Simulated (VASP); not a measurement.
# LiMg3 (P1) in VASP: a series of runs, part 2 of 2

VASP 6.6.1. The steps go on from the part before.

## (3) Single point, LDA

File INCAR:

```
SYSTEM = LiMg3
PREC     = Accurate       ! precision mode
ENCUT    = 520            ! plane-wave cutoff, eV
EDIFF    = 1E-6           ! SCF threshold, eV
ISMEAR   = -1             ! smearing method
SIGMA    = 0.1            ! smearing width, eV
LREAL    = .FALSE.        ! projectors in reciprocal space
LASPH    = .TRUE.         ! aspherical terms in the spheres
NELM     = 80             ! most SCF steps
ALGO     = Normal         ! electronic algorithm
ISIF     = 2              ! what is computed and relaxed
LWAVE    = .FALSE.        ! write WAVECAR
LCHARG   = .FALSE.        ! write CHGCAR
NBANDS   = 12             ! bands
```

File KPOINTS:

```
regular mesh
0
G
  9 9 3
  0 0 0
```

File POSCAR:

```
LiMg3
1.0
    3.1461740000      0.0000000000      0.0000000000
   -1.5730870000      2.7246660000      0.0000000000
    0.0000000000      0.0000000000     10.1216000000
Li Mg
1 3
Direct
    0.6666666667      0.3333333333      0.5000000000
    0.6666666667      0.3333333333      0.0000000000
    0.0635692749      0.0000000000      0.7425650000
    0.0000000000      0.0000000000      0.2574350000
```

Potentials or basis: VASP PAW LDA potentials, release 64 (Li_sv, Mg).

The run is started by

```
cat potpaw_LDA.64/Li_sv/POTCAR potpaw_LDA.64/Mg/POTCAR > POTCAR
mpirun -np 1 vasp_std > vasp.out
```

OUTCAR:

```text
SYSTEM = LiMg3
   PREC = Accurate
   ENCUT = 520
   EDIFF = 1E-6
   ISMEAR = -1
   LREAL = .FALSE.
   LASPH = .TRUE.
   NELM = 80
   ISIF = 2

 ion  position               nearest neighbor table
   1  0.667  0.333  0.500-   3 2.96   4 3.05   4 3.05   4 3.05   3 3.06
   2  0.667  0.333  0.000-   3 3.08   4 3.18   4 3.18   4 3.18   3 3.18   3 3.28
   3  0.064  0.000  0.743-   1 2.96   1 3.06   2 3.08   2 3.18   2 3.28
   4  0.000  0.000  0.257-   1 3.05   1 3.05   1 3.05   2 3.18   2 3.18   2 3.18

  LATTYP: Found a hexagonal cell.
 ALAT       =     3.1461740000
 C/A-ratio  =     3.2171138659

  Lattice vectors:

 A1 = (   3.1461740000,   0.0000000000,   0.0000000000)
 A2 = (  -1.5730870000,   2.7246660000,   0.0000000000)
 A3 = (   0.0000000000,   0.0000000000,  10.1216000000)

Analysis of symmetry for initial positions (statically):
=====================================================================
 Subroutine PRICEL returns:
 Original cell was already a primitive cell.

 Routine SETGRP: Setting up the symmetry group for a
 hexagonal supercell.

 Subroutine GETGRP returns: Found  1 space group operations
 (whereof  1 operations were pure point group operations)
 out of a pool of 24 trial point group operations.

The static configuration has the point symmetry C_1 .

Analysis of symmetry for dynamics (positions and initial velocities):
=====================================================================
 Subroutine PRICEL returns:
 Original cell was already a primitive cell.

 Routine SETGRP: Setting up the symmetry group for a
 hexagonal supercell.

 Subroutine GETGRP returns: Found  1 space group operations
 (whereof  1 operations were pure point group operations)
 out of a pool of 24 trial point group operations.

The dynamic configuration has the point symmetry C_1 .

 Subroutine INISYM returns: Found  1 space group operations
 (whereof  1 operations are pure point group operations),
 and found     1 'primitive' translations

----------------------------------------------------------------------------------------

                                     Primitive cell

  volume of cell :      86.7651

  direct lattice vectors                    reciprocal lattice vectors
     3.146174000  0.000000000  0.000000000     0.317846375  0.183508731  0.000000000
    -1.573087000  2.724666000  0.000000000     0.000000000  0.367017462  0.000000000
     0.000000000  0.000000000 10.121600000     0.000000000  0.000000000  0.098798609

  length of vectors
     3.146174000  3.146173473 10.121600000     0.367017400  0.367017462  0.098798609

  position of ions in fractional coordinates (direct lattice)
     0.666666667  0.333333333  0.500000000
     0.666666667  0.333333333  0.000000000
     0.063569275  0.000000000  0.742565000
     0.000000000  0.000000000  0.257435000

  ion indices of the primitive-cell ions
   primitive index   ion index
                 1           1
                 2           2
                 3           3
                 4           4

[... 52 lines left out ...]
 [... further k-points ...]
   k-points           NKPTS =    122   k-points in BZ     NKDIM =    122   number of bands    NBANDS=     12
   number of dos      NEDOS =    301   number of ions     NIONS =      4
   total plane-waves  NPLWV =  46080
   dimension x,y,z NGX =    24 NGY =   24 NGZ =   80
   dimension x,y,z NGXF=    48 NGYF=   48 NGZF=  160
   ions per type =               1   3
   NGX,Y,Z   is equivalent  to a cutoff of  12.68, 12.68, 13.14 a.u.
   NGXF,Y,Z  is equivalent  to a cutoff of  25.36, 25.36, 26.28 a.u.
 SYSTEM =  LiMg3
   PREC   = accura    normal or accurate (medium, high low for compatibility)
   ISTART =      0    job   : 0-new  1-cont  2-samecut
   ICHARG =      2    charge: 1-file 2-atom 10-const
   ISPIN  =      1    spin polarized calculation?
   LNONCOLLINEAR =      F non collinear calculations
   LSORBIT =      F    spin-orbit coupling
   LASPH  =      T    aspherical Exc in radial PAW
   ENCUT  =  520.0 eV  38.22 Ry    6.18 a.u.   5.85  5.85 18.82*2*pi/ulx,y,z
   NELM   =     80;   NELMIN=  2; NELMDL= -5     # of ELM steps
   EDIFF  = 0.1E-05   stopping-criterion for ELM
   LREAL  =      F    real-space projection
   EDIFFG = 0.1E-04   stopping-criterion for IOM
   NSW    =      0    number of steps for IOM
   IBRION =     -1    ionic relax: 0-MD 1-quasi-New 2-CG
   NFREE  =      0    steps in history (QN), initial steepest desc. (CG)
   ISIF   =      2    stress and relaxation
   ISYM   =      2    0-nonsym 1-usesym 2-fastsym
   POTIM  = 0.5000    time-step for ionic-motion
   TEBEG  =    0.0;   TEEND  =   0.0 temperature during run
   PSTRESS=    0.0 pullay stress
   NELECT =       9.0000    total number of electrons
   NUPDOWN=      -1.0000    fix difference up-down
   EMIN   =  10.00;   EMAX   =-10.00  energy-range for DOS
   EFERMI =   0.00;   METHOD = LEGACY
   ISMEAR =    -1;   SIGMA  =   0.10  broadening in eV -4-tet -1-fermi 0-gaus
   EFERMI_NEDOS =   21; number of points for ismear=-14 and -15
   IALGO  =     38    algorithm
   IMIX   =      4    mixing-type and parameters
     AMIX     =   0.40;   BMIX     =  1.00
     AMIX_MAG =   1.60;   BMIX_MAG =  1.00
  volume/ion in A,a.u.               =      21.69       146.38
  Fermi-wavevector in a.u.,A,eV,Ry     =   0.769202  1.453582  8.050190  0.591672
  Thomas-Fermi vector in A             =   1.870140
   LORBIT       =      0    0 simple, 1 ext, 2 COOP (PROOUT), +10 PAW based schemes
   GGA     = CA    functional components
   LHFCALC =     F    Hartree Fock is set to
   AEXX    =    0.0000 exact exchange contribution
   IVDW    =     0    specifies the selected vdW correction
   LEPSILON=     F    determine dielectric tensor
   LRPA    =     F    only Hartree local field effects (RPA)
 non-spin polarized calculation
  energy-cutoff  :      520.00
  volume of cell :       86.77
 maximum number of plane-waves:      2359
   NGX = 11   NGY = 11   NGZ = 37

 number of electron       9.0000002 magnetization

 Free energy of the ion-electron system (eV)
  ---------------------------------------------------
  ext. energy  EPLUGINS =         0.00000000
  ---------------------------------------------------
  free energy    TOTEN  =        -7.59522337 eV

  energy without entropy =       -7.54412827  energy(sigma->0) =       -7.56967582

 E-fermi :   2.1365     XC(G=0):  -8.4217

 val. band max:        2.1360411086   @ k =  -0.4444  -0.3333   0.3333
 cond. band min:       2.1375204762   @ k =   0.4444   0.4444   0.0000
 fundamental gap:      0.0014793676
 Fermi energy:         2.1365287858

 k-point     1 :       0.0000    0.0000    0.0000
  band No.  band energies     occupation
      1     -43.4206      2.00000
      2      -4.5260      2.00000
      3      -3.3096      2.00000
      4      -2.0794      2.00000
      5       0.9068      1.99999
      6       2.2005      0.69052
      7       7.7368      0.00000
      8       8.5671      0.00000
      9      13.2324      0.00000
     10      13.2502      0.00000
     11      13.7298      0.00000
     12      13.7436      0.00000
[... 331 lines left out ...]
 k-point    24 :      -0.1111    0.4444    0.0000
  band No.  band energies     occupation
      1     -43.4115      2.00000
      2      -1.3574      2.00000
      3      -0.1525      2.00000
      4       0.7562      2.00000
      5       2.7513      0.00427
      6       3.8491      0.00000
      7       4.2113      0.00000
      8       4.5042      0.00000
      9       5.4900      0.00000
     10       7.0684      0.00000
     11       8.0264      0.00000
     12       8.4386      0.00000

 [... further k-points ...]

------------------------ aborting loop because EDIFF is reached ----------------------------------------

  FORCE on cell =-STRESS in cart. coord.  units (eV):
  Direction    XX          YY          ZZ          XY          YZ          ZX
  --------------------------------------------------------------------------------------
  -------------------------------------------------------------------------------------
  Total       -0.7644545     -0.7427706     -1.1325767      0.1782760      0.0087696      0.0541120
  in kB      -14.1161754    -13.7157680    -20.9138030      3.2919892      0.1619370      0.9992145
  external PRESSURE =     -16.2485821 kB  Pullay stress =       0.0000000 kB

 VOLUME and BASIS-vectors are now :
 -----------------------------------------------------------------------------
  energy-cutoff  :      520.00
  volume of cell :       86.77
      direct lattice vectors                 reciprocal lattice vectors
     3.146174000  0.000000000  0.000000000     0.317846375  0.183508731  0.000000000
    -1.573087000  2.724666000  0.000000000     0.000000000  0.367017462  0.000000000
     0.000000000  0.000000000 10.121600000     0.000000000  0.000000000  0.098798609

 POSITION                                       TOTAL-FORCE (eV/Angst)
 -----------------------------------------------------------------------------------
      1.57309      0.90822      5.06080         0.048785      0.011184     -0.010510
      1.57309      0.90822      0.00000         0.062024      0.013183      0.015778
      0.20000      0.00000      7.51595        -0.115536     -0.024284      0.026270
      0.00000      0.00000      2.60565         0.004726     -0.000083     -0.031538
 -----------------------------------------------------------------------------------
    total drift:                                0.000018      0.000005      0.000005

  FREE ENERGIE OF THE ION-ELECTRON SYSTEM (eV)
  ---------------------------------------------------
  free  energy   TOTEN  =        -7.5952233674 eV

  energy  without entropy=       -7.5441282694  energy(sigma->0) =       -7.56967582
```

Wall time 2 min (1 thread of Intel Xeon 8259CL, shared host); peak memory 0.26 GiB.

Results:

```yaml
Free_energy: -7.5952 eV
Largest_force: 0.121 eV/Å
Band_gap_on_the_k_mesh: zero (an odd number of electrons rules out a gap without spin polarisation)
```

Forces in eV/Å, atoms in the order of the input:
```
Li   0.049  0.011 -0.011
Mg   0.062  0.013  0.016
Mg  -0.116 -0.024  0.026
Mg   0.005  0.000 -0.032
```

Levels at points of the mesh, in eV from the Fermi level:
```tsv
k point	band 1	band 2	band 3	band 4	band 5	band 6	band 7	band 8	band 9	band 10
(0.00, 0.00, 0.00)	-45.56	-6.66	-5.45	-4.22	-1.23	0.06	5.60	6.43	11.10	11.11
```

Caveat: the cutoff is under 1.25 times the usual one of these potentials, so pressure, stress and relaxed cells hold a basis-set (Pulay) error.
